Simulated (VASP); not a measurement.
The system is FeO.

```
CELL_PARAMETERS angstrom
0.00000 2.38188 2.38188
2.38188 0.00000 2.38188
2.38188 2.38188 0.00000
ATOMIC_POSITIONS crystal
Fe 0.00000 0.00000 0.00000
O 0.25000 0.25000 0.25000
```

Base run:

```yaml
Program: VASP 6.6.1
Functional: PBE
Potentials_or_basis: VASP PAW PBE potentials, release 64 (Fe, O)
Cutoff: 600 eV
k_mesh: 7 × 7 × 7
Occupations: gaussian, width 0.05 eV
Spin: collinear spin, ferromagnetic start
Starting_moments: "[4.0, 0.0] μB"
Hubbard_terms: Fe d U = 4.0 eV
```

Its results: pressure -10.1 GPa; net moment 4.09 μB per cell.

After a change of settings the same cell gave: pressure -28.3 GPa; net moment 0.00 μB per cell. Which change was it?
A. spin from collinear spin, ferromagnetic start to collinear spin, zero start; moments at the start from [4.0, 0.0] to [0.0, 0.0]
B. moments at the start from [4.0, 0.0] to [3.77, 0.17]
C. moments at the start from [4.0, 0.0] to [3.78, 0.25]
D. moments at the start from [4.0, 0.0] to [3.7, 0.16]

A.

Caveats: the cell stands under tension; a cell with one magnetic atom can't hold antiferromagnetic order, which such compounds often take (at least some runs); no moment was typed at the start, so none could form (at least some runs).

Timing: 6 timed runs behind this (PBE+U single point; inputs of 2 atoms) needed 25 to 49 s of wall time each (median 28 s), on one MPI rank of Intel Xeon Platinum 8259CL (Skylake/Cascade Lake). Launch command: `mpirun -np 1 vasp_std > vasp.out`. The hosts were shared with other jobs.
